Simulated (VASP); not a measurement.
## Te2Pt: single point with PBE+D3(BJ)

Te2Pt, a slab with vacuum:

```
Pt Te
1.0
     3.81400    0.00000    0.00000
    -1.90700    3.30302    0.00000
     0.00000    0.00000   32.00000
Pt Te
1 2
Direct
  0.00000 0.00000 0.50000
  0.33333 0.66667 0.54287
  0.66667 0.33333 0.45713
```

```yaml
Program: VASP 6.6.1
Task: single point
Functional: PBE
Dispersion: D3(BJ)
Potentials_or_basis: VASP PAW PBE potentials, release 64 (Pt, Te)
Cutoff: 400 eV
k_mesh: 9 × 9 × 1
Occupations: gaussian, width 0.02 eV
Spin: no spin polarisation
Dipole_correction: yes
Further_INCAR_settings: ALGO = Normal; EDIFF = 1e-06; NBANDS = 18; NELMDL = -8
```

- Largest force: 1.623 eV/Å
- Band gap on the k mesh: 0.50 eV (least direct gap 1.35 eV)
- Dispersion energy per atom: -0.378 eV

Forces in eV/Å, atoms in the order of the input:
```
Pt   0.000  0.000  0.000
Te   0.000  0.000  1.623
Te   0.000  0.000 -1.623
```

Levels at points of the mesh, in eV from the valence-band top:
```
           k point  band 7  band 8  band 9  band 10  band 11  band 12  band 13  band 14  band 15  band 16
(0.00, 0.00, 0.00)   -4.16   -2.40   -1.13     0.00     0.00     2.68     2.68     3.67     3.71     4.35
```

Wall time 4.6 min on 1 thread of Intel Xeon 8481C, on a shared host, peak memory 0.43 GiB.

Caveat: spin-orbit coupling is left out, which moves the levels of the heavy elements.
